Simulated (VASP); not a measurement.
**ZnO: relaxation of cell and atoms with r2SCAN**

ZnO:

```
CELL_PARAMETERS angstrom
1.50783 0.87055 2.46205
-1.50783 0.87055 2.46205
0.00000 -1.74109 2.46205
ATOMIC_POSITIONS crystal
Zn 0.00000 0.00000 0.00000
O 0.50000 0.50000 0.50000
```

```
Program                : VASP 6.6.1
Task                   : relaxation of cell and atoms
Functional             : r2SCAN
Potentials or basis    : VASP PAW PBE potentials, release 64 (Zn, O)
Cutoff                 : 600 eV
k mesh                 : 12 × 12 × 12
Occupations            : gaussian, width 0.02 eV
Spin                   : no spin polarisation
Dipole correction      : no
Further INCAR settings : ALGO = Normal; EDIFF = 1e-07; IBRION = 2; EDIFFG = -0.01; NSW = 80; ISIF = 3
```

- Relaxed volume: 9.77 Å³/atom
- Relaxed cell: a = 3.024 Å, b = 3.024 Å, c = 3.024 Å, α = 60.00°, β = 60.00°, γ = 60.00°
- Space group after relaxing (to 0.1 Å): Fm-3m (No. 225)
- Energy gained by relaxing: 0.2 meV/atom
- Ionic steps: 4
- Pressure after relaxing: 0.0 GPa
- Band gap on the k mesh: 1.52 eV (least direct gap 2.93 eV)

The path:
```csv
step,energy change (eV),largest force (eV/Å),pressure (GPa),volume (Å³)
1,0.0000,0.0000,1.52,19.39
2,0.0000,0.0000,-0.97,19.65
3,-0.0005,0.0000,0.39,19.51
4,-0.0005,0.0000,-0.02,19.55
```

Final structure:
```cif
data_structure
_symmetry_space_group_name_H-M 'P 1'
_symmetry_Int_Tables_number 1
_cell_length_a 3.0236
_cell_length_b 3.0236
_cell_length_c 3.0236
_cell_angle_alpha 60.004
_cell_angle_beta 60.004
_cell_angle_gamma 60.004
_cell_volume 19.55
loop_
_atom_site_label
_atom_site_type_symbol
_atom_site_fract_x
_atom_site_fract_y
_atom_site_fract_z
_atom_site_occupancy
Zn1 Zn 0.00000 0.00000 0.00000 1
O1 O 0.50000 0.50000 0.50000 1
```

Levels at points of the mesh, in eV from the valence-band top:
```tsv
k point	band 6	band 7	band 8	band 9	band 10	band 11	band 12	band 13
(0.00, 0.00, 0.00)	-4.72	-1.41	-1.41	-1.41	1.52	18.79	18.79	18.80
(0.50, 0.00, 0.00)	-4.49	-3.64	0.00	0.00	6.18	10.00	13.75	13.75
(0.50, 0.50, 0.00)	-4.38	-4.09	-2.86	-2.86	5.00	11.66	11.94	16.59
(0.50, 0.50, 0.50)	-4.49	-3.64	0.00	0.00	6.18	10.00	13.75	13.75
```

Run time: 7.2 min on 1 thread of AMD EPYC 9R45 96-Core Processor (Zen 5), on a shared host, peak memory 0.16 GiB.

Caveat: the PAW data sets were made with another functional, which shifts forces and pressure a little. A k mesh can miss the band edges.
